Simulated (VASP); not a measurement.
A run of VASP 6.6.1:

File POSCAR:

```
Y
1.0
    3.6474000000      0.0000000000      0.0000000000
   -1.8237000000      3.1587410600      0.0000000000
    0.0000000000      0.0000000000     20.5959000000
Y
4
Direct
    0.3333333300      0.6666666700      0.2913201171
    0.6666666700      0.3333333300      0.4304400390
    0.3333333300      0.6666666700      0.5695599610
    0.6666666700      0.3333333300      0.7086798829
```

The input INCAR.step1:

```
SYSTEM = Y
PREC = Accurate
ENCUT = 520
ISMEAR = -1
SIGMA = 0.15
LREAL = .False.
LASPH = .True.
NELM = 100
LDIPOL = .True.
IDIPOL = 3
DIPOL = 0.5 0.5 0.500
GGA = PE
ALGO = Normal
EDIFF = 1E-4
LWAVE = .True.
LCHARG = .False.
```

File INCAR.step2:

```
SYSTEM = Y
PREC = Accurate
ENCUT = 520
EDIFF = 1E-6
ISMEAR = -1
SIGMA = 0.15
LREAL = .False.
LASPH = .True.
NELM = 100
ALGO = Normal
ISIF = 2
LWAVE = .False.
LCHARG = .False.
LDIPOL = .True.
IDIPOL = 3
DIPOL = 0.5 0.5 0.500
METAGGA = R2SCAN
LMIXTAU = .True.
IBRION = 2
NSW = 50
EDIFFG = -0.03
ISTART = 1
```

Contents of KPOINTS:

```
regular mesh
0
Gamma
  5 5 1
  0 0 0
```

Potentials or basis: VASP PAW PBE potentials, release 64 (Y_sv).

Launch:

```sh
$ cat potpaw_PBE.64/Y_sv/POTCAR > POTCAR
$ cp INCAR.step1 INCAR
$ mpirun -np 1 vasp_std > vasp.out
$ cp INCAR.step2 INCAR
$ mpirun -np 1 vasp_std > vasp.out
```

Hardware: 1 thread of AMD EPYC 7R13 Processor (Zen 3), with other jobs on the host.

Estimate the wall time of this run.

Wall time 13 min on 1 thread of AMD EPYC 7R13 Processor (Zen 3), with other jobs on the host, peak memory 0.36 GiB. Counts: k points 5, ion steps 3.
